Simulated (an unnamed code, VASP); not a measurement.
# TaTe: VASP and the unnamed code over several settings

```xyz
2
Lattice="3.6169 0.0000 0.0000 0.0000 3.6169 0.0000 0.0000 0.0000 3.6169" Properties=species:S:1:pos:R:3 pbc="T T T"
Ta    0.0000    0.0000    0.0000
Te    1.8085    1.8085    1.8085
```

Single points on this cell with VASP 6.6.1 and the unnamed code. Each row is one pair of runs. Alike in all rows: spin: off; k mesh: 7 × 7 × 7; VASP's potentials, cutoff: VASP PAW PBE potentials, release 64 (Ta_pv, Te), 500 eV; the unnamed code's potentials, cutoff: unnamed-code PAW, 420 eV.

```csv
level,smearing,"gap on the k mesh at the Fermi level (eV), VASP","gap on the k mesh at the Fermi level (eV), the unnamed code","pressure (GPa), VASP","pressure (GPa), the unnamed code"
PBE,"gaussian, width 0.013 eV",none,none,-16.6,-16.5
PBE,"gaussian, width 0.014 eV",none,none,-16.6,-16.5
PBE,"gaussian, width 0.015 eV",none,none,-16.6,-16.5
PBE,"gaussian, width 0.016 eV",?,none,?,-16.5
PBE,"gaussian, width 0.017 eV",none,none,-16.6,-16.5
PBE,"gaussian, width 0.018 eV",none,none,-16.6,-16.5
PBE,"gaussian, width 0.019 eV",none,none,-16.6,-16.5
PBE,"gaussian, width 0.02 eV",none,none,-16.6,-16.5
```

Question: Fill in what VASP gave in row 4.

Answer: gap on the k mesh at the Fermi level (eV): none; pressure (GPa): -16.6.

VASP's potentials hold 17 valence electrons a cell and the unnamed code's 29, so a difference there can come from the potentials and not from the codes.

A gap of «none» marks a metal or a gap that the smearing closes.

Neither program's run includes spin-orbit coupling.

Wall times: PBE single point in the unnamed code (8 runs), 0.85 to 1.3 s each on 2 threads of Intel Xeon at 2.7 GHz. The hosts were shared, so the times are rough. The unnamed code was a development build.
